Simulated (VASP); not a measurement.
# SiNi (Pmmn) in VASP: notebook, part 2 of 2

VASP 6.6.1. The steps go on from the part before.

## (3) Single point, PBE (strain -0.0750 x Voigt [0, 0, 1, 0, 0, 0])

INCAR

```
SYSTEM = SiNi
ALGO = Normal
EDIFF = 1E-6
ENCUT = 600
GGA = PE
GGA_COMPAT = .FALSE.
ISIF = 2
ISMEAR = 0
LASPH = .TRUE.
LCHARG = .FALSE.
LREAL = .FALSE.
LWAVE = .FALSE.
NBANDS = 22
NELM = 120
PREC = Accurate
SIGMA = 0.15
```

KPOINTS

```
k-points
0
G
  16 14 10
  0 0 0
```

POSCAR

```
SiNi
1.0
    3.0266200000      0.0000000000      0.0000000000
    0.0000000000      3.2735000000      0.0000000000
    0.0000000000      0.0000000000      4.3454280000
Si Ni
2 2
Direct
    0.5000000000      0.5000000000      0.8423000000
    0.0000000000      0.0000000000      0.1577000000
    0.5000000000      0.5000000000      0.3442200000
    0.0000000000      0.0000000000      0.6557800000
```

Potentials or basis: VASP PAW PBE potentials, release 64 (Si, Ni).

Command:

```sh
> cat potpaw_PBE.64/Si/POTCAR potpaw_PBE.64/Ni/POTCAR > POTCAR
> mpirun -np 1 vasp_std > vasp.out
```

OUTCAR:

```text
SYSTEM = SiNi
   EDIFF = 1E-6
   ENCUT = 600
   GGA = PE
   ISIF = 2
   ISMEAR = 0
   LASPH = .TRUE.
   LREAL = .FALSE.
   NELM = 120
   PREC = Accurate

 ion  position               nearest neighbor table
   1  0.500  0.500  0.842-   3 2.16   3 2.18   4 2.37   4 2.37   4 2.37   4 2.37   2 2.62   2 2.62
                             2 2.62   2 2.62
   2  0.000  0.000  0.158-   4 2.16   4 2.18   3 2.37   3 2.37   3 2.37   3 2.37   1 2.62   1 2.62
                             1 2.62   1 2.62
   3  0.500  0.500  0.344-   1 2.16   1 2.18   2 2.37   2 2.37   2 2.37   2 2.37   4 2.61   4 2.61
                             4 2.61   4 2.61
   4  0.000  0.000  0.656-   2 2.16   2 2.18   1 2.37   1 2.37   1 2.37   1 2.37   3 2.61   3 2.61
                             3 2.61   3 2.61

  LATTYP: Found a simple orthorhombic cell.
 ALAT       =     3.0266200000
 B/A-ratio  =     1.0815695396
 C/A-ratio  =     1.4357362338

  Lattice vectors:

 A1 = (   3.0266200000,   0.0000000000,   0.0000000000)
 A2 = (   0.0000000000,   3.2735000000,   0.0000000000)
 A3 = (   0.0000000000,   0.0000000000,   4.3454280000)

Analysis of symmetry for initial positions (statically):
[... 182 lines left out ...]
 cond. band min:      12.4046145875   @ k =   0.2500   0.0000   0.5000
 fundamental gap:      0.0076855442
 Fermi energy:        12.3991068859

 k-point     1 :       0.0000    0.0000    0.0000
  band No.  band energies     occupation
      1      -2.0009      2.00000
      2       4.3310      2.00000
      3       6.0345      2.00000
      4       7.7822      2.00000
      5       8.4118      2.00000
      6       8.9640      2.00000
[... 589 lines left out ...]
     21      19.8527      0.00000
     22      23.3097      0.00000

 [... further k-points ...]

------------------------ aborting loop because EDIFF is reached ----------------------------------------

  FORCE on cell =-STRESS in cart. coord.  units (eV):
  Direction    XX          YY          ZZ          XY          YZ          ZX
  --------------------------------------------------------------------------------------
  -------------------------------------------------------------------------------------
  Total        2.9733542      3.1178933     13.5805254      0.0000000      0.0000000      0.0000000
  in kB      110.6507680    116.0296637    505.3873331      0.0000000      0.0000000      0.0000000
  external PRESSURE =     244.0225882 kB  Pullay stress =       0.0000000 kB

 VOLUME and BASIS-vectors are now :
 -----------------------------------------------------------------------------
  energy-cutoff  :      600.00
  volume of cell :       43.05
      direct lattice vectors                 reciprocal lattice vectors
     3.026620000  0.000000000  0.000000000     0.330401570  0.000000000  0.000000000
     0.000000000  3.273500000  0.000000000     0.000000000  0.305483428  0.000000000
     0.000000000  0.000000000  4.345428000     0.000000000  0.000000000  0.230126929

 POSITION                                       TOTAL-FORCE (eV/Angst)
 -----------------------------------------------------------------------------------
      1.51331      1.63675      3.66015         0.000000      0.000000      0.348745
      0.00000      0.00000      0.68527         0.000000      0.000000     -0.348745
      1.51331      1.63675      1.49578         0.000000      0.000000      0.348672
      0.00000      0.00000      2.84964         0.000000      0.000000     -0.348672
 -----------------------------------------------------------------------------------
    total drift:                                0.000000      0.000000      0.000000

  FREE ENERGIE OF THE ION-ELECTRON SYSTEM (eV)
  ---------------------------------------------------
  free  energy   TOTEN  =       -23.1156677119 eV

  energy  without entropy=      -23.1044018824  energy(sigma->0) =      -23.11003480
```

OSZICAR:

```text
N       E                     dE             d eps       ncg     rms          rms(c)
DAV:   1     0.155946271526E+03    0.15595E+03   -0.13668E+04 19040   0.171E+03
DAV:   2    -0.175204338423E+02   -0.17347E+03   -0.16374E+03 19254   0.309E+02
DAV:   3    -0.265690869981E+02   -0.90487E+01   -0.88276E+01 22826   0.829E+01
DAV:   4    -0.267695278870E+02   -0.20044E+00   -0.20014E+00 21774   0.111E+01
DAV:   5    -0.267754172260E+02   -0.58893E-02   -0.58887E-02 23300   0.202E+00    0.210E+01
DAV:   6    -0.305301031690E+02   -0.37547E+01   -0.54889E+01 22118   0.145E+02    0.248E+01
DAV:   7    -0.231219374879E+02    0.74082E+01   -0.20645E+01 21986   0.916E+01    0.409E+00
DAV:   8    -0.231668611675E+02   -0.44924E-01   -0.15730E+00 28206   0.120E+01    0.259E+00
DAV:   9    -0.231164104009E+02    0.50451E-01   -0.15157E-01 24034   0.658E+00    0.423E-01
DAV:  10    -0.231160244563E+02    0.38594E-03   -0.64020E-03 26010   0.100E+00    0.253E-01
DAV:  11    -0.231156750601E+02    0.34940E-03   -0.96113E-04 27170   0.520E-01    0.565E-02
DAV:  12    -0.231156724277E+02    0.26324E-05   -0.61029E-05 22134   0.587E-02    0.207E-02
DAV:  13    -0.231156685089E+02    0.39188E-05   -0.42428E-06 24596   0.239E-02    0.110E-02
DAV:  14    -0.231156677119E+02    0.79698E-06   -0.15658E-06 13926   0.120E-02
   1 F= -.23115668E+02 E0= -.23110035E+02  d E =-.112658E-01
```

stdout:

```text
POSCAR found type information on POSCAR SiNi
 POSCAR found :  2 types and       4 ions
 scaLAPACK will be used
 LDA part: xc-table for (Slater+PW92), standard interpolation
 POSCAR, INCAR and KPOINTS ok, starting setup
 FFT: planning ... GRIDC
 FFT: planning ... GRID_SOFT
 FFT: planning ... GRID
 WAVECAR not read
 entering main loop
```

Run time: 11 min. Hardware: 1 thread of Oxide Virtual Turin-like, shared host; peak memory 0.48 GiB.

What came out:

| Quantity | Value |
| --- | --- |
| Free energy | -23.1157 eV |
| Pressure | 24.4 GPa |
| Largest force | 0.349 eV/Å |
| Band gap on the k mesh | zero (bands 14 and 15 overlap by 2.82 eV) |

Forces on the atoms (eV/Å):
```
Si   0.000  0.000  0.349
Si   0.000  0.000 -0.349
Ni   0.000  0.000  0.349
Ni   0.000  0.000 -0.349
```

Caveat: the cell differs from its parent crystal (strain -0.0750 x Voigt [0, 0, 1, 0, 0, 0]); the stress differs along the axes, from 11 to 51 GPa.

## (4) Single point, PBE (strain -0.0500 x Voigt [0, 0, 1, 0, 0, 0])

INCAR

```
PREC = Accurate ; ENCUT = 600
EDIFF = 1E-6 ; ISMEAR = 0
SIGMA = 0.15 ; LREAL = False
LASPH = True ; NELM = 120
ALGO = Normal ; ISIF = 2
LWAVE = False ; LCHARG = True
GGA = PE ; LELF = True
LVHAR = True ; NBANDS = 22
GGA_COMPAT = False
```

KPOINTS

```
regular mesh
0
Gamma
  16 14 10
```

POSCAR: that of step 3 with these lines changed.

```diff
@@ -4,3 +4,3 @@
     0.0000000000      3.2735000000      0.0000000000
-    0.0000000000      0.0000000000      4.3454280000
+    0.0000000000      0.0000000000      4.4628720000
 Si Ni
```

Potentials or basis: VASP PAW PBE potentials, release 64 (Si, Ni).

Command:

```sh
> cat potpaw_PBE.64/Si/POTCAR potpaw_PBE.64/Ni/POTCAR > POTCAR
> mpirun -np 1 vasp_std > vasp.out
```

OUTCAR:

```text
PREC = Accurate
   ENCUT = 600
   EDIFF = 1E-6
   ISMEAR = 0
   LREAL = False
   LASPH = True
   NELM = 120
   ISIF = 2
   GGA = PE

 ion  position               nearest neighbor table
   1  0.500  0.500  0.842-   3 2.22   3 2.24   4 2.38   4 2.38   4 2.38   4 2.38   2 2.64   2 2.64
                             2 2.64   2 2.64
   2  0.000  0.000  0.158-   4 2.22   4 2.24   3 2.38   3 2.38   3 2.38   3 2.38   1 2.64   1 2.64
                             1 2.64   1 2.64
   3  0.500  0.500  0.344-   1 2.22   1 2.24   2 2.38   2 2.38   2 2.38   2 2.38   4 2.63   4 2.63
                             4 2.63   4 2.63
   4  0.000  0.000  0.656-   2 2.22   2 2.24   1 2.38   1 2.38   1 2.38   1 2.38   3 2.63   3 2.63
                             3 2.63   3 2.63

  LATTYP: Found a simple orthorhombic cell.
 ALAT       =     3.0266200000
 B/A-ratio  =     1.0815695396
 C/A-ratio  =     1.4745399158

  Lattice vectors:

 A1 = (   3.0266200000,   0.0000000000,   0.0000000000)
 A2 = (   0.0000000000,   3.2735000000,   0.0000000000)
 A3 = (   0.0000000000,   0.0000000000,   4.4628720000)

Analysis of symmetry for initial positions (statically):
=====================================================================
 Subroutine PRICEL returns:
 Original cell was already a primitive cell.

 Routine SETGRP: Setting up the symmetry group for a
 simple orthorhombic supercell.

 Subroutine GETGRP returns: Found  8 space group operations
 (whereof  4 operations were pure point group operations)
 out of a pool of  8 trial point group operations.

The static configuration has the point symmetry C_2v.
 The point group associated with its full space group is D_2h.

Analysis of symmetry for dynamics (positions and initial velocities):
=====================================================================
 Subroutine PRICEL returns:
 Original cell was already a primitive cell.

 Routine SETGRP: Setting up the symmetry group for a
 simple orthorhombic supercell.

 Subroutine GETGRP returns: Found  8 space group operations
 (whereof  4 operations were pure point group operations)
[... 127 lines left out ...]
     AMIX_MAG =   1.60;   BMIX_MAG =  1.00
  volume/ion in A,a.u.               =      11.05        74.60
  Fermi-wavevector in a.u.,A,eV,Ry     =   1.405829  2.656632 26.889959  1.976356
  Thomas-Fermi vector in A             =   2.528251
   LORBIT       =      0    0 simple, 1 ext, 2 COOP (PROOUT), +10 PAW based schemes
   GGA     = PE    functional components
   LHFCALC =     F    Hartree Fock is set to
   AEXX    =    0.0000 exact exchange contribution
   IVDW    =     0    specifies the selected vdW correction
   LEPSILON=     F    determine dielectric tensor
   LRPA    =     F    only Hartree local field effects (RPA)
 non-spin polarized calculation
 Gauss-broadening in eV      SIGMA  =   0.15
  energy-cutoff  :      600.00
  volume of cell :       44.22
 maximum number of plane-waves:      1502
   NGX = 13   NGY = 13   NGZ = 17

 number of electron      27.9999987 magnetization

 Free energy of the ion-electron system (eV)
  ---------------------------------------------------
  ext. energy  EPLUGINS =         0.00000000
  ---------------------------------------------------
  free energy    TOTEN  =       -23.40496510 eV

  energy without entropy =      -23.39371432  energy(sigma->0) =      -23.39933971

 E-fermi :  12.0049     XC(G=0): -12.7041

 val. band max:       12.0006562256   @ k =   0.3125   0.4286   0.5000
 cond. band min:      12.0103227171   @ k =   0.1250   0.0000   0.2000
 fundamental gap:      0.0096664915
 Fermi energy:        12.0049040946

 k-point     1 :       0.0000    0.0000    0.0000
  band No.  band energies     occupation
      1      -2.1972      2.00000
      2       3.9465      2.00000
      3       5.6043      2.00000
      4       7.5662      2.00000
      5       8.1860      2.00000
      6       8.7387      2.00000
[... 589 lines left out ...]
     21      19.3210      0.00000
     22      22.9089      0.00000

 [... further k-points ...]

------------------------ aborting loop because EDIFF is reached ----------------------------------------

  FORCE on cell =-STRESS in cart. coord.  units (eV):
  Direction    XX          YY          ZZ          XY          YZ          ZX
  --------------------------------------------------------------------------------------
  -------------------------------------------------------------------------------------
  Total        1.9900915      2.1886478      8.2557347      0.0000000      0.0000000      0.0000000
  in kB       72.1105726     79.3052232    299.1449222      0.0000000      0.0000000      0.0000000
  external PRESSURE =     150.1869060 kB  Pullay stress =       0.0000000 kB

 VOLUME and BASIS-vectors are now :
 -----------------------------------------------------------------------------
  energy-cutoff  :      600.00
  volume of cell :       44.22
      direct lattice vectors                 reciprocal lattice vectors
     3.026620000  0.000000000  0.000000000     0.330401570  0.000000000  0.000000000
     0.000000000  3.273500000  0.000000000     0.000000000  0.305483428  0.000000000
     0.000000000  0.000000000  4.462872000     0.000000000  0.000000000  0.224070957

 POSITION                                       TOTAL-FORCE (eV/Angst)
 -----------------------------------------------------------------------------------
      1.51331      1.63675      3.75908         0.000000      0.000000      0.267680
      0.00000      0.00000      0.70379         0.000000      0.000000     -0.267680
      1.51331      1.63675      1.53621         0.000000      0.000000      0.180145
      0.00000      0.00000      2.92666         0.000000      0.000000     -0.180145
 -----------------------------------------------------------------------------------
    total drift:                                0.000000      0.000000      0.000000

  FREE ENERGIE OF THE ION-ELECTRON SYSTEM (eV)
  ---------------------------------------------------
  free  energy   TOTEN  =       -23.4049651041 eV

  energy  without entropy=      -23.3937143172  energy(sigma->0) =      -23.39933971
```

OSZICAR:

```text
N       E                     dE             d eps       ncg     rms          rms(c)
DAV:   1     0.155099314891E+03    0.15510E+03   -0.13679E+04 19024   0.170E+03
DAV:   2    -0.178089934140E+02   -0.17291E+03   -0.16332E+03 19206   0.308E+02
DAV:   3    -0.267857991927E+02   -0.89768E+01   -0.87363E+01 22986   0.822E+01
DAV:   4    -0.269866116057E+02   -0.20081E+00   -0.20052E+00 21732   0.111E+01
DAV:   5    -0.269925236045E+02   -0.59120E-02   -0.59114E-02 23504   0.201E+00    0.205E+01
DAV:   6    -0.312146391132E+02   -0.42221E+01   -0.55300E+01 22156   0.145E+02    0.256E+01
DAV:   7    -0.234190121928E+02    0.77956E+01   -0.20688E+01 22024   0.916E+01    0.397E+00
DAV:   8    -0.234523825521E+02   -0.33370E-01   -0.17087E+00 28592   0.131E+01    0.251E+00
DAV:   9    -0.234056843141E+02    0.46698E-01   -0.15789E-01 24838   0.640E+00    0.435E-01
DAV:  10    -0.234053794107E+02    0.30490E-03   -0.57082E-03 26346   0.939E-01    0.264E-01
DAV:  11    -0.234049760299E+02    0.40338E-03   -0.93360E-04 27722   0.506E-01    0.529E-02
DAV:  12    -0.234049713283E+02    0.47016E-05   -0.61808E-05 22284   0.622E-02    0.239E-02
DAV:  13    -0.234049658341E+02    0.54942E-05   -0.61162E-06 28356   0.320E-02    0.104E-02
DAV:  14    -0.234049651041E+02    0.73000E-06   -0.13905E-06 13080   0.110E-02
   1 F= -.23404965E+02 E0= -.23399340E+02  d E =-.112508E-01
```

stdout:

```text
POSCAR found type information on POSCAR SiNi
 POSCAR found :  2 types and       4 ions
 scaLAPACK will be used
 LDA part: xc-table for (Slater+PW92), standard interpolation
 POSCAR, INCAR and KPOINTS ok, starting setup
 FFT: planning ... GRIDC
 FFT: planning ... GRID_SOFT
 FFT: planning ... GRID
 WAVECAR not read
 entering main loop
```

Wall time 12 min (1 thread of Oxide Virtual Turin-like, shared host); peak memory 0.5 GiB.

What came out:

```
Free energy            : -23.4050 eV
Pressure               : 15.0 GPa
Largest force          : 0.268 eV/Å
Band gap on the k mesh : zero (bands 14 and 15 overlap by 2.64 eV)
```

Forces in eV/Å, atoms in the order of the input:
```
Si   0.000  0.000  0.268
Si   0.000  0.000 -0.268
Ni   0.000  0.000  0.180
Ni   0.000  0.000 -0.180
```

Stress tensor (GPa, compression positive):
```
 7.21  0.00  0.00
 0.00  7.93  0.00
 0.00  0.00 29.91
```

Caveat: the cell differs from its parent crystal (strain -0.0500 x Voigt [0, 0, 1, 0, 0, 0]); the stress differs along the axes, from 7 to 30 GPa. Spin polarisation is off, so any magnetic state and its effect on volume and gap are missing.

## (5) Single point, PBE (strain -0.0250 x Voigt [0, 0, 1, 0, 0, 0])

INCAR

```
SYSTEM = SiNi
  PREC = Accurate
  ENCUT = 600
  EDIFF = 1E-6
  ISMEAR = 0
  SIGMA = 0.15
  LREAL = .FALSE.
  LASPH = .TRUE.
  NELM = 120
  ALGO = Normal
  ISIF = 2
  LWAVE = .FALSE.
  LCHARG = .TRUE.
  GGA = PE
  LELF = .TRUE.
  LVHAR = .TRUE.
  NBANDS = 22
  GGA_COMPAT = .FALSE.
```

KPOINTS

```
regular mesh
0
G
  16 14 10
  0 0 0
```

POSCAR: that of step 4 with these lines changed.

```diff
@@ -4,3 +4,3 @@
     0.0000000000      3.2735000000      0.0000000000
-    0.0000000000      0.0000000000      4.4628720000
+    0.0000000000      0.0000000000      4.5803160000
 Si Ni
```

Command:

```sh
> cat potpaw_PBE.64/Si/POTCAR potpaw_PBE.64/Ni/POTCAR > POTCAR
> mpirun -np 1 vasp_std > vasp.out
```

It took 11 min on 1 thread of Oxide Virtual Turin-like, shared host; peak memory 0.5 GiB.

It converged, with:

```yaml
Free_energy: -23.5613 eV
Pressure: 7.4 GPa
Largest_force: 0.185 eV/Å
Band_gap_on_the_k_mesh: zero (bands 14 and 15 overlap by 2.37 eV)
```

Forces on the atoms (eV/Å):
```
Si   0.000  0.000  0.185
Si   0.000  0.000 -0.185
Ni   0.000  0.000  0.024
Ni   0.000  0.000 -0.024
```

Stress tensor (GPa, compression positive):
```
 3.87  0.00  0.00
 0.00  4.45  0.00
 0.00  0.00 13.82
```

Levels at points of the mesh, in eV from the Fermi level:
| k point | band 11 | band 12 | band 13 | band 14 | band 15 | band 16 | band 17 | band 18 |
| --- | --- | --- | --- | --- | --- | --- | --- | --- |
| (0.00, 0.00, 0.00) | -2.43 | -2.05 | -2.00 | -1.26 | 0.57 | 3.00 | 5.07 | 5.51 |
| (0.50, 0.00, 0.00) | -2.54 | -2.54 | -1.72 | -1.72 | 1.87 | 1.87 | 3.42 | 3.42 |
| (0.00, 0.50, 0.00) | -2.32 | -2.32 | -2.14 | -2.14 | 1.45 | 1.45 | 4.47 | 4.47 |
| (0.50, 0.50, 0.00) | -2.06 | -2.06 | -1.70 | -1.70 | 1.48 | 1.48 | 2.17 | 2.17 |
| (0.00, 0.00, 0.50) | -2.77 | -2.06 | 1.28 | 1.85 | 2.51 | 2.52 | 2.76 | 3.89 |
| (0.50, 0.00, 0.50) | -2.19 | -2.19 | -1.52 | -1.52 | 3.72 | 3.72 | 5.56 | 5.56 |
| (0.00, 0.50, 0.50) | -2.05 | -2.05 | -1.96 | -1.96 | 4.95 | 4.95 | 5.75 | 5.75 |
| (0.50, 0.50, 0.50) | -2.10 | -2.10 | -1.67 | -1.67 | -0.37 | -0.37 | 0.91 | 0.91 |

Caveat: the cell differs from its parent crystal (strain -0.0250 x Voigt [0, 0, 1, 0, 0, 0]); the stress differs along the axes, from 4 to 14 GPa.

## (6) The runs side by side

```tsv
cell	gap on the mesh (eV)	pressure (GPa)	largest force (eV/Å)
a = 3.027, b = 3.273, c = 4.228 Å, 4 atoms	none	35.9	0.52
a = 3.027, b = 3.273, c = 4.345 Å, 4 atoms	none	24.4	0.35
a = 3.027, b = 3.273, c = 4.463 Å, 4 atoms	none	15.0	0.27
a = 3.027, b = 3.273, c = 4.580 Å, 4 atoms	none	7.4	0.19
```

Alike in all rows: task single point; level PBE; potentials or basis VASP PAW PBE potentials, release 64 (Si, Ni); no spin polarisation; k mesh 16 × 14 × 10; cutoff (eV) 600; smearing gaussian 0.15 eV.

Caveats: the stress differs along the axes, from 15 to 77 GPa (at least some runs); the stress differs along the axes, from 11 to 51 GPa (at least some runs); the stress differs along the axes, from 7 to 30 GPa (at least some runs); the stress differs along the axes, from 4 to 14 GPa (at least some runs).

Absolute energies hang on the potentials; compare differences alone.
